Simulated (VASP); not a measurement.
Input of a VASP 6.6.1 run:

File INCAR:

```
PREC = Accurate
ENCUT = 500
EDIFF = 1E-6
ISMEAR = 0
SIGMA = 0.1
LREAL = F
LASPH = T
NELM = 120
ALGO = Normal
ISIF = 2
LWAVE = F
LCHARG = F
GGA = PS
NBANDS = 10
GGA_COMPAT = F
```

KPOINTS

```
Automatic mesh
0
Gamma
  8 8 8
```

POSCAR

```
Na
1.0
   -2.1359946788      2.1359946788      1.9827450006
    2.1359946788     -2.1359946788      1.9827450006
    2.1359946788      2.1359946788     -1.9827450006
Na
1
Direct
    0.0000000000      0.0000000000      0.0000000000
```

Potentials or basis: VASP PAW PBE potentials, release 64 (Na_pv).

Run with:

```console
$ cat potpaw_PBE.64/Na_pv/POTCAR > POTCAR
$ mpirun -np 1 vasp_std > vasp.out
```

Task: Predict the band gap on the k mesh.

Result: Zero (an odd number of electrons rules out a gap without spin polarisation).

Task: Predict the pressure.

Result: 0.0 GPa.

Stress tensor (GPa, compression positive):
```
 0.03  0.00  0.00
 0.00  0.03  0.00
 0.00  0.00 -0.05
```

Caveat: the PAW data sets were made with another functional, which shifts forces and pressure a little.

Timing: the PBEsol single point behind this took 13 s of wall time on one MPI rank of AMD EPYC 7R13 (Zen 3). The host was shared with other jobs, which can slow a run.
